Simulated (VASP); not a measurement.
Crystal: GeSb4Te7.

```
CELL_PARAMETERS angstrom
4.36318 0.00000 0.00000
-2.18159 3.77862 0.00000
0.00000 0.00000 24.81304
ATOMIC_POSITIONS crystal
Ge 0.00000 0.00000 0.50000
Sb 0.66667 0.33333 0.91872
Sb 0.33333 0.66667 0.34882
Sb 0.33333 0.66667 0.08128
Sb 0.66667 0.33333 0.65118
Te 0.33333 0.66667 0.84920
Te 0.66667 0.33333 0.15080
Te 0.00000 0.00000 0.72043
Te 0.66667 0.33333 0.43103
Te 0.33333 0.66667 0.56897
Te 0.00000 0.00000 0.00000
Te 0.00000 0.00000 0.27957
```

```yaml
Program: VASP 6.6.1
Task: relaxation of shape and atoms at fixed volume
Functional: PBE
Potentials_or_basis: VASP PAW PBE potentials, release 64 (Ge_d, Sb, Te)
Cutoff: 500 eV
k_mesh: 12 × 12 × 2
Occupations: gaussian, width 0.02 eV
Spin: no spin polarisation
```

At the start: pressure -1.3 GPa; volume 34.09 Å³/atom.

Where does the relaxation end?

Over 17 steps the energy falls by 3.1 meV/atom; space group P-3m1 (No. 164, to 0.1 Å) before and after.

The path:
```
step  energy change (eV)  largest force (eV/Å)  pressure (GPa)  volume (Å³)
   1              0.0000                0.1886           -1.30       409.09
   2             -0.0061                0.1276           -1.19       409.09
   3             -0.0096                0.0967           -1.05       409.09
   4             -0.0097                0.1121           -1.02       409.09
   5             -0.0135                0.0997           -0.97       409.09
   6             -0.0221                0.0790           -0.80       409.09
   7             -0.0251                0.1796           -0.45       409.09
   8             -0.0263                0.1366           -0.58       409.09
   9             -0.0317                0.0904           -0.50       409.09
  10             -0.0342                0.0577           -0.41       409.09
  11             -0.0343                0.0657           -0.38       409.09
  12             -0.0354                0.0627           -0.31       409.09
  13             -0.0354                0.0510           -0.32       409.09
  14             -0.0366                0.0391           -0.30       409.09
  15             -0.0375                0.0141           -0.26       409.09
  16             -0.0375                0.0195           -0.25       409.09
  17             -0.0377                0.0087           -0.25       409.09
```

Final structure:
```yaml
crystal:
  lattice:
    - [4.32268, 0.00000, 0.00000]
    - [-2.16134, 3.74355, 0.00000]
    - [0.00000, 0.00000, 25.28016]
  atoms:
    - { symbol: Ge, position: [0.00000, 0.00000, 0.50000] }
    - { symbol: Sb, position: [0.66667, 0.33333, 0.92082] }
    - { symbol: Sb, position: [0.33333, 0.66667, 0.35266] }
    - { symbol: Sb, position: [0.33333, 0.66667, 0.07918] }
    - { symbol: Sb, position: [0.66667, 0.33333, 0.64734] }
    - { symbol: Te, position: [0.33333, 0.66667, 0.85328] }
    - { symbol: Te, position: [0.66667, 0.33333, 0.14672] }
    - { symbol: Te, position: [0.00000, 0.00000, 0.71464] }
    - { symbol: Te, position: [0.66667, 0.33333, 0.43267] }
    - { symbol: Te, position: [0.33333, 0.66667, 0.56733] }
    - { symbol: Te, position: [0.00000, 0.00000, 0.00000] }
    - { symbol: Te, position: [0.00000, 0.00000, 0.28536] }
```

Caveat: this functional lacks dispersion, which binds layers or chains, so the pressure and a relaxed spacing across them are unreliable.

Cost: the PBE cell relaxation behind this (12 atoms in its input) needed 80 min of wall time on 4 MPI ranks of virtual AMD Turin. Command: `mpirun -np 4 vasp_std > vasp.out`. The host was shared with other jobs, which can slow a run.
